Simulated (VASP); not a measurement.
# Si (Fm-3m) in VASP: a series of runs

Runs on Si. Level: PBE. Tasks: single point, relaxation of cell and atoms.

Everything below comes from runs of VASP 6.6.1. Logs are shortened: lines on timing, memory, paths and dates and some standing lists are left out, and cuts for length are marked.

## Step 1: The cell of the first run

It takes space group Fm-3m (No. 225, cubic). The conventional cell has a = 3.300 Å, b = 3.300 Å, c = 3.300 Å, α = 90.00°, β = 90.00°, γ = 90.00°. Within 3.1 Å of Si (site symmetry m-3m) lie 12 Si at 2.33 Å.

This isn't the form of Si at room conditions, which is diamond.

## Step 2: Single point, PBE

INCAR

```
SYSTEM = Si
  PREC = Accurate
  ENCUT = 500
  EDIFF = 1E-6
  ISMEAR = 0
  SIGMA = 0.1
  LREAL = .FALSE.
  LASPH = .TRUE.
  NELM = 120
  ALGO = Normal
  ISIF = 2
  LWAVE = .FALSE.
  LCHARG = .FALSE.
  GGA = PE
  NBANDS = 8
  GGA_COMPAT = .FALSE.
```

KPOINTS

```
regular mesh
0
G
  10 10 10
  0 0 0
```

POSCAR

```
Si
1.0
    0.0000000000      1.6500566585      1.6500566585
    1.6500566585      0.0000000000      1.6500566585
    1.6500566585      1.6500566585      0.0000000000
Si
1
Direct
    0.0000000000      0.0000000000      0.0000000000
```

Potentials or basis: VASP PAW PBE potentials, release 64 (Si).

Launch:

```console
> cat potpaw_PBE.64/Si/POTCAR > POTCAR
> mpirun -np 1 vasp_std > vasp.out
```

OUTCAR:

```text
SYSTEM = Si
   PREC = Accurate
   ENCUT = 500
   EDIFF = 1E-6
   ISMEAR = 0
   LREAL = .FALSE.
   LASPH = .TRUE.
   NELM = 120
   ISIF = 2
   GGA = PE

 ion  position               nearest neighbor table
   1  0.000  0.000  0.000-

  LATTYP: Found a face centered cubic cell.
 ALAT       =     3.3001133170

  Lattice vectors:

 A1 = (   0.0000000000,   1.6500566585,   1.6500566585)
 A2 = (   1.6500566585,   0.0000000000,   1.6500566585)
 A3 = (   1.6500566585,   1.6500566585,   0.0000000000)

Analysis of symmetry for initial positions (statically):
=====================================================================
 Subroutine PRICEL returns:
 Original cell was already a primitive cell.

 Routine SETGRP: Setting up the symmetry group for a
 face centered cubic supercell.

 Subroutine GETGRP returns: Found 48 space group operations
 (whereof 48 operations were pure point group operations)
 out of a pool of 48 trial point group operations.

The static configuration has the point symmetry O_h .

Analysis of symmetry for dynamics (positions and initial velocities):
=====================================================================
 Subroutine PRICEL returns:
 Original cell was already a primitive cell.

 Routine SETGRP: Setting up the symmetry group for a
 face centered cubic supercell.

 Subroutine GETGRP returns: Found 48 space group operations
 (whereof 48 operations were pure point group operations)
 out of a pool of 48 trial point group operations.

The dynamic configuration has the point symmetry O_h .

 Subroutine INISYM returns: Found 48 space group operations
 (whereof 48 operations are pure point group operations),
 and found     1 'primitive' translations

----------------------------------------------------------------------------------------

                                     Primitive cell

  volume of cell :       8.9852

  direct lattice vectors                    reciprocal lattice vectors
     0.000000000  1.650056659  1.650056659    -0.303019898  0.303019898  0.303019898
     1.650056659  0.000000000  1.650056659     0.303019898 -0.303019898  0.303019898
     1.650056659  1.650056659  0.000000000     0.303019898  0.303019898 -0.303019898

  length of vectors
     2.333532505  2.333532505  2.333532505     0.524845859  0.524845859  0.524845859

  position of ions in fractional coordinates (direct lattice)
     0.000000000  0.000000000  0.000000000

  ion indices of the primitive-cell ions
   primitive index   ion index
                 1           1

[... 78 lines left out ...]
   ISYM   =      2    0-nonsym 1-usesym 2-fastsym
   POTIM  = 0.5000    time-step for ionic-motion
   TEBEG  =    0.0;   TEEND  =   0.0 temperature during run
   PSTRESS=    0.0 pullay stress
   NELECT =       4.0000    total number of electrons
   NUPDOWN=      -1.0000    fix difference up-down
   EMIN   =  10.00;   EMAX   =-10.00  energy-range for DOS
   EFERMI =   0.00;   METHOD = LEGACY
   ISMEAR =     0;   SIGMA  =   0.10  broadening in eV -4-tet -1-fermi 0-gaus
   EFERMI_NEDOS =   21; number of points for ismear=-14 and -15
   IALGO  =     38    algorithm
   IMIX   =      4    mixing-type and parameters
     AMIX     =   0.40;   BMIX     =  1.00
     AMIX_MAG =   1.60;   BMIX_MAG =  1.00
  volume/ion in A,a.u.               =       8.99        60.63
  Fermi-wavevector in a.u.,A,eV,Ry     =   1.250027  2.362208 21.260013  1.562567
  Thomas-Fermi vector in A             =   2.384040
   LORBIT       =      0    0 simple, 1 ext, 2 COOP (PROOUT), +10 PAW based schemes
   GGA     = PE    functional components
   LHFCALC =     F    Hartree Fock is set to
   AEXX    =    0.0000 exact exchange contribution
   IVDW    =     0    specifies the selected vdW correction
   LEPSILON=     F    determine dielectric tensor
   LRPA    =     F    only Hartree local field effects (RPA)
 non-spin polarized calculation
 Gauss-broadening in eV      SIGMA  =   0.10
  energy-cutoff  :      500.00
  volume of cell :        8.99
 maximum number of plane-waves:       259
 NGX is ok and might be reduce to    18
   NGX =  9   NGY =  9   NGZ =  9

 number of electron       4.0000000 magnetization

 Free energy of the ion-electron system (eV)
  ---------------------------------------------------
  ext. energy  EPLUGINS =         0.00000000
  ---------------------------------------------------
  free energy    TOTEN  =        -3.65244557 eV

  energy without entropy =       -3.65074957  energy(sigma->0) =       -3.65159757

 E-fermi :  17.9404     XC(G=0): -13.2319

 val. band max:       17.8157604052   @ k =   0.5000   0.3000   0.0000
 cond. band min:      17.9420013935   @ k =   0.5000   0.4000   0.1000
 fundamental gap:      0.1262409883
 Fermi energy:        17.9403976760

 k-point     1 :       0.0000    0.0000    0.0000
  band No.  band energies     occupation
      1      -1.8409      2.00000
      2      31.7418      0.00000
      3      31.7418      0.00000
      4      31.7418      0.00000
      5      35.9768      0.00000
      6      35.9768      0.00000
      7      35.9768      0.00000
      8      38.2689      0.00000
[... 243 lines left out ...]
 k-point    24 :       0.4000    0.3000    0.0000
  band No.  band energies     occupation
      1       4.7680      2.00000
      2      18.9683      0.00000
      3      20.0665      0.00000
      4      23.9300      0.00000
      5      25.6213      0.00000
      6      32.0138      0.00000
      7      45.2766      0.00000
      8      48.9878      0.00000

 [... further k-points ...]

------------------------ aborting loop because EDIFF is reached ----------------------------------------

  FORCE on cell =-STRESS in cart. coord.  units (eV):
  Direction    XX          YY          ZZ          XY          YZ          ZX
  --------------------------------------------------------------------------------------
  -------------------------------------------------------------------------------------
  Total        6.1691601      6.1691601      6.1691601      0.0000000      0.0000000     -0.0000000
  in kB     1100.0439959   1100.0439959   1100.0439959      0.0000000      0.0000000     -0.0000000
  external PRESSURE =    1100.0439959 kB  Pullay stress =       0.0000000 kB

 VOLUME and BASIS-vectors are now :
 -----------------------------------------------------------------------------
  energy-cutoff  :      500.00
  volume of cell :        8.99
      direct lattice vectors                 reciprocal lattice vectors
     0.000000000  1.650056659  1.650056659    -0.303019898  0.303019898  0.303019898
     1.650056659  0.000000000  1.650056659     0.303019898 -0.303019898  0.303019898
     1.650056659  1.650056659  0.000000000     0.303019898  0.303019898 -0.303019898

 POSITION                                       TOTAL-FORCE (eV/Angst)
 -----------------------------------------------------------------------------------
      0.00000      0.00000      0.00000        -0.000000      0.000000     -0.000000
 -----------------------------------------------------------------------------------
    total drift:                                0.000000      0.000000     -0.000000

  FREE ENERGIE OF THE ION-ELECTRON SYSTEM (eV)
  ---------------------------------------------------
  free  energy   TOTEN  =        -3.6524455678 eV

  energy  without entropy=       -3.6507495713  energy(sigma->0) =       -3.65159757
```

It took 2.4 s on 1 thread of Intel Xeon Platinum 8488C (Sapphire Rapids), shared host; peak memory 0.11 GiB.

What came out:

```
Free energy            : -3.6524 eV
Pressure               : 110.0 GPa
Band gap on the k mesh : zero (bands 2 and 3 overlap by 17.63 eV)
```

Caveat: the cell stands under pressure.

## Step 3: Single point, PBE

This run uses another cell than the first one, of 14.39 Å³/atom.

INCAR

```
PREC     = Accurate       # precision mode
ENCUT    = 500            # plane-wave cutoff, eV
EDIFF    = 1E-6           # SCF threshold, eV
ISMEAR   = 0              # smearing method
SIGMA    = 0.1            # smearing width, eV
LREAL    = False          # projectors in reciprocal space
LASPH    = True           # aspherical terms in the spheres
NELM     = 120            # most SCF steps
ALGO     = Normal         # electronic algorithm
ISIF     = 2              # what is computed and relaxed
LWAVE    = False          # write WAVECAR
LCHARG   = True           # write CHGCAR
GGA      = PE             # functional
LELF     = True           # ELF
LVHAR    = True         
NBANDS   = 8              # bands
GGA_COMPAT= False
```

KPOINTS

```
regular mesh
0
Gamma
  10 10 10
```

POSCAR

```
Si
1.0
    0.0000000000      1.9307347436      1.9307347436
    1.9307347436      0.0000000000      1.9307347436
    1.9307347436      1.9307347436      0.0000000000
Si
1
Direct
    0.0000000000      0.0000000000      0.0000000000
```

Potentials or basis: VASP PAW PBE potentials, release 64 (Si).

Launch:

```console
> cat potpaw_PBE.64/Si/POTCAR > POTCAR
> mpirun -np 1 vasp_std > vasp.out
```

It took 3.7 s on 1 thread of Intel Xeon Platinum 8488C (Sapphire Rapids), shared host; peak memory 0.11 GiB.

It converged, with:

```yaml
Free_energy: -4.8934 eV
Pressure: 0.0 GPa
Band_gap_on_the_k_mesh: zero (bands 2 and 3 overlap by 13.77 eV)
```

Levels at points of the mesh, in eV from the Fermi level:
| k point | band 1 | band 2 | band 3 | band 4 | band 5 |
| --- | --- | --- | --- | --- | --- |
| (0.00, 0.00, 0.00) | -14.57 | 11.13 | 11.13 | 11.13 | 11.88 |
| (0.50, 0.00, 0.00) | -7.70 | -7.06 | 8.53 | 8.53 | 10.79 |
| (0.50, 0.50, 0.00) | -5.45 | -4.59 | 3.13 | 3.13 | 4.32 |

## Step 4: Relaxation of cell and atoms, PBE

INCAR

```
SYSTEM = Si
PREC = Accurate ; ENCUT = 500
EDIFF = 1E-7 ; ISMEAR = 0
SIGMA = 0.1 ; LREAL = .False.
LASPH = .True. ; NELM = 120
ALGO = Normal ; ISIF = 3
LWAVE = .False. ; LCHARG = .False.
GGA = PE ; IBRION = 2
NSW = 80 ; EDIFFG = -0.05
GGA_COMPAT = .False. ; NELMIN = 4
```

KPOINTS

```
regular mesh
0
Gamma
  10 10 10
  0 0 0
```

POSCAR

```
Si
1.0
    0.0000000000      1.6500566585      1.6500566585
    1.6500566585      0.0000000000      1.6500566585
    1.6500566585      1.6500566585      0.0000000000
Si
1
Direct
    0.0000000000      0.0000000000      0.0000000000
```

Launch:

```console
> cat potpaw_PBE.64/Si/POTCAR > POTCAR
> mpirun -np 1 vasp_std > vasp.out
```

Wall time 6.1 s (1 thread of Intel Xeon Platinum 8488C (Sapphire Rapids), shared host); peak memory 0.11 GiB.

Results (log left out):

| Quantity | Value |
| --- | --- |
| Free energy | -4.8915 eV |
| Relaxed volume | 14.33 Å³/atom |
| Relaxed cell | a = 2.726 Å, b = 2.726 Å, c = 2.726 Å, α = 60.00°, β = 60.00°, γ = 60.00° |
| Space group after relaxing (to 0.1 Å) | Fm-3m (No. 225) |
| Energy gained by relaxing | 1239.0 meV/atom |
| Ionic steps | 3 |
| Pressure after relaxing | 0.4 GPa |
| Band gap on the k mesh | zero (bands 2 and 3 overlap by 13.82 eV) |

Step by step:
```tsv
step	energy change (eV)	largest force (eV/Å)	pressure (GPa)	volume (Å³)
1	0.0000	0.0000	110.00	8.99
2	-0.9540	0.0000	-13.86	19.63
3	-1.2390	0.0000	0.37	14.33
```

Final structure:
```xyz
1
Lattice="0.0000 1.9277 1.9277 1.9277 0.0000 1.9277 1.9277 1.9277 0.0000" Properties=species:S:1:pos:R:3 pbc="T T T"
Si    0.0000    0.0000    0.0000
```

Levels at points of the mesh, in eV from the Fermi level:
```csv
k point,band 1,band 2,band 3,band 4,band 5,band 6
"(0.00, 0.00, 0.00)",-14.62,11.18,11.18,11.18,11.90,11.90
"(0.50, 0.00, 0.00)",-7.71,-7.09,8.58,8.58,10.82,10.82
"(0.50, 0.50, 0.00)",-5.48,-4.59,3.15,3.15,4.32,6.79
```

Caveat: the volume moved by over 15 % at a fixed basis, so the end points are rough.

## Step 5: Single point, PBE

This run uses another cell than the first one, of 14.54 Å³/atom.

INCAR

```
SYSTEM = Si
  PREC = Accurate
  ENCUT = 500
  EDIFF = 1E-6
  ISMEAR = 0
  SIGMA = 0.1
  LREAL = .FALSE.
  LASPH = .TRUE.
  NELM = 120
  ALGO = Normal
  ISIF = 2
  LWAVE = .FALSE.
  LCHARG = .TRUE.
  GGA = PE
  LELF = .TRUE.
  LVHAR = .TRUE.
  NBANDS = 8
  GGA_COMPAT = .FALSE.
```

KPOINTS

```
Automatic mesh
0
G
  18 18 18
  0 0 0
```

POSCAR

```
Si
1.0
    0.0000000000      1.9372601299      1.9372601299
    1.9372601299      0.0000000000      1.9372601299
    1.9372601299      1.9372601299      0.0000000000
Si
1
Direct
    0.0000000000      0.0000000000      0.0000000000
```

Launch:

```console
> cat potpaw_PBE.64/Si/POTCAR > POTCAR
> mpirun -np 1 vasp_std > vasp.out
```

Run time: 11 s. Hardware: 1 thread of Intel Xeon Platinum 8488C (Sapphire Rapids), shared host; peak memory 0.13 GiB.

It converged, with:

* Free energy: -4.8907 eV
* Pressure: 0.0 GPa
* Band gap on the k mesh: zero (bands 2 and 3 overlap by 13.96 eV)

Levels at points of the mesh, in eV from the Fermi level:
```csv
k point,band 1,band 2,band 3,band 4,band 5
"(0.00, 0.00, 0.00)",-14.47,11.02,11.02,11.02,11.85
"(0.50, 0.00, 0.00)",-7.66,-6.98,8.46,8.46,10.78
"(0.50, 0.50, 0.00)",-5.39,-4.57,3.12,3.12,4.35
```

## Step 6: Relaxation of cell and atoms, PBE

This run uses another cell than the first one, of 14.39 Å³/atom.

INCAR

```
PREC = Accurate
ENCUT = 500
EDIFF = 1E-7
ISMEAR = 0
SIGMA = 0.1
LREAL = F
LASPH = T
NELM = 120
ALGO = Normal
ISIF = 3
LWAVE = F
LCHARG = F
GGA = PE
IBRION = 2
NSW = 80
EDIFFG = -0.01
GGA_COMPAT = F
NELMIN = 4
```

KPOINTS

```
Automatic mesh
0
Gamma
  18 18 18
```

POSCAR

```
Si
1.0
    0.0000000000      1.9307347436      1.9307347436
    1.9307347436      0.0000000000      1.9307347436
    1.9307347436      1.9307347436      0.0000000000
Si
1
Direct
    0.0000000000      0.0000000000      0.0000000000
```

Potentials or basis: VASP PAW PBE potentials, release 64 (Si).

Launch:

```console
> cat potpaw_PBE.64/Si/POTCAR > POTCAR
> mpirun -np 1 vasp_std > vasp.out
```

OUTCAR:

```text
PREC = Accurate
   ENCUT = 500
   EDIFF = 1E-7
   ISMEAR = 0
   LREAL = F
   LASPH = T
   NELM = 120
   ISIF = 3
   GGA = PE
   IBRION = 2
   NSW = 80
   EDIFFG = -0.01
   NELMIN = 4

 ion  position               nearest neighbor table
   1  0.000  0.000  0.000-

  LATTYP: Found a face centered cubic cell.
 ALAT       =     3.8614694872

  Lattice vectors:

 A1 = (   0.0000000000,   1.9307347436,   1.9307347436)
 A2 = (   1.9307347436,   0.0000000000,   1.9307347436)
 A3 = (   1.9307347436,   1.9307347436,   0.0000000000)

Analysis of symmetry for initial positions (statically):
=====================================================================
 Subroutine PRICEL returns:
 Original cell was already a primitive cell.
[... 248 lines left out ...]

 E-fermi :  10.1668     XC(G=0): -11.1760

 val. band max:       10.1400762496   @ k =  -0.3889   0.3333   0.1111
 cond. band min:      10.2090594347   @ k =  -0.3333   0.2778   0.0556
 fundamental gap:      0.0689831852
 Fermi energy:        10.1668224263

 k-point     1 :       0.0000    0.0000    0.0000
  band No.  band energies     occupation
      1      -4.3015      2.00000
      2      21.1936      0.00000
      3      21.1936      0.00000
      4      21.1936      0.00000
      5      22.0198      0.00000
      6      22.0198      0.00000
[... 199 lines left out ...]
 k-point    24 :      -0.2222    0.0556    0.0000
  band No.  band energies     occupation
      1      -2.5465      2.00000
      2      11.8494      0.00000
      3      17.3397      0.00000
      4      19.9366      0.00000
      5      22.8710      0.00000
      6      23.6832      0.00000

 [... further k-points ...]

------------------------ aborting loop because EDIFF is reached ----------------------------------------

  FORCE on cell =-STRESS in cart. coord.  units (eV):
  Direction    XX          YY          ZZ          XY          YZ          ZX
  --------------------------------------------------------------------------------------
  -------------------------------------------------------------------------------------
  Total        0.0001347      0.0001347      0.0001347      0.0000000      0.0000000     -0.0000000
  in kB        0.0148435      0.0148435      0.0148435      0.0000000      0.0000000     -0.0000000
  external PRESSURE =       0.0148435 kB  Pullay stress =       0.0000000 kB
[... 16 lines left out ...]
  FREE ENERGIE OF THE ION-ELECTRON SYSTEM (eV)
  ---------------------------------------------------
  free  energy   TOTEN  =        -4.8906362063 eV

  energy  without entropy=       -4.8888166339  energy(sigma->0) =       -4.88972642

 reached required accuracy - stopping structural energy minimisation
```

Run time: 16 s. Hardware: 1 thread of Intel Xeon Platinum 8488C (Sapphire Rapids), shared host; peak memory 0.13 GiB.

Results:

```
Free energy                           : -4.8906 eV
Relaxed volume                        : 14.54 Å³/atom
Relaxed cell                          : a = 2.739 Å, b = 2.739 Å, c = 2.739 Å, α = 60.00°, β = 60.00°, γ = 60.00°
Space group after relaxing (to 0.1 Å) : Fm-3m (No. 225)
Energy gained by relaxing             : 0.4 meV/atom
Ionic steps                           : 3
Pressure after relaxing               : 0.0 GPa
Band gap on the k mesh                : zero (bands 2 and 3 overlap by 13.97 eV)
```

Step by step:
| step | energy change (eV) | largest force (eV/Å) | pressure (GPa) | volume (Å³) |
| --- | --- | --- | --- | --- |
| 1 | 0.0000 | 0.0000 | 0.87 | 14.39 |
| 2 | -0.0004 | 0.0000 | -0.13 | 14.56 |
| 3 | -0.0004 | 0.0000 | 0.00 | 14.54 |

Final structure:
```yaml
crystal:
  lattice:
    - [0.00000, 1.93709, 1.93709]
    - [1.93709, 0.00000, 1.93709]
    - [1.93709, 1.93709, 0.00000]
  atoms:
    - { symbol: Si, position: [0.00000, 0.00000, 0.00000] }
```

Levels at points of the mesh, in eV from the Fermi level:
```csv
k point,band 1,band 2,band 3,band 4,band 5,band 6
"(0.00, 0.00, 0.00)",-14.47,11.03,11.03,11.03,11.85,11.85
"(0.50, 0.00, 0.00)",-7.66,-6.98,8.46,8.46,10.78,10.78
"(0.50, 0.50, 0.00)",-5.39,-4.57,3.12,3.12,4.35,6.72
```

## Step 7: Overview

```csv
task,cell,k mesh,gap on the mesh (eV),pressure (GPa),relaxed volume (Å³/atom)
single point,"a = 2.334 Å, angles 60.0°, 1 atom",10 × 10 × 10,none,110.0,-
single point,"a = 2.730 Å, angles 60.0°, 1 atom",10 × 10 × 10,none,0.0,-
relaxation of cell and atoms,"relaxed from a = 2.334 Å, angles 60.0°, 1 atom",10 × 10 × 10,none,0.4,14.33
single point,"a = 2.740 Å, angles 60.0°, 1 atom",18 × 18 × 18,none,0.0,-
relaxation of cell and atoms,"relaxed from a = 2.730 Å, angles 60.0°, 1 atom",18 × 18 × 18,none,0.0,14.54
```

Alike in all rows: level PBE; potentials or basis VASP PAW PBE potentials, release 64 (Si); no spin polarisation; cutoff (eV) 500; smearing gaussian 0.1 eV.

Caveats: the cell stands under pressure (at least some runs); the volume moved by over 15 % at a fixed basis, so the end points are rough (at least some runs).

Absolute energies hang on the potentials; compare differences alone.
